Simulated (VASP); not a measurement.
## Fe: electric field gradients with PBE

Fe:

```
Fe
1.0
     0.00000    2.46821    2.46821
     2.46821    0.00000    2.46821
     2.46821    2.46821    0.00000
Fe
2
Cartesian
  0.0000 0.0000 0.0000
  1.2341 1.2341 1.2341
```

This isn't the form of Fe at room conditions, which is bcc.

```json
{
  "Program": "VASP 6.6.1",
  "Task": "electric field gradients",
  "Functional": "PBE",
  "Potentials or basis": "VASP PAW PBE potentials, release 64 (Fe)",
  "Cutoff": "520 eV",
  "k mesh": "13 × 13 × 13",
  "Occupations": "fermi-dirac, width 0.03 eV",
  "Spin": "collinear spin, ferromagnetic start",
  "Starting moments": "[3.0, 3.0] μB",
  "Dipole correction": "no",
  "Further INCAR settings": "ALGO = Normal; EDIFF = 1e-08; NBANDS = 19"
}
```

```json
{"Pressure": "-6.7 GPa", "Band gap on the k mesh": "zero (filled and empty bands overlap)", "Net moment": "0.00 μB per cell", "Largest electric field gradient by atom": "under 0.05 V/Å² on every atom", "Valence electrons inside the program's atomic spheres": "Fe 7.41"}
```

Levels at points of the mesh, in eV from the Fermi level:
Spin up:
```tsv
k point	band 4	band 5	band 6	band 7	band 8	band 9	band 10	band 11	band 12	band 13
(0.00, 0.00, 0.00)	-2.32	-2.32	-2.32	-0.36	-0.36	-0.36	1.17	1.17	13.90	13.90
```
Spin down:
| k point | band 6 | band 7 | band 8 | band 9 | band 10 | band 11 |
| --- | --- | --- | --- | --- | --- | --- |
| (0.00, 0.00, 0.00) | -2.32 | -0.36 | -0.36 | -0.36 | 1.17 | 1.17 |

Run time: 57 s on 1 thread of Intel(R) Xeon(R) 6975P-C (Granite Rapids), on a shared host, peak memory 0.21 GiB.

Caveat: the cell stands under tension; the moments typed at the start vanished in this run.
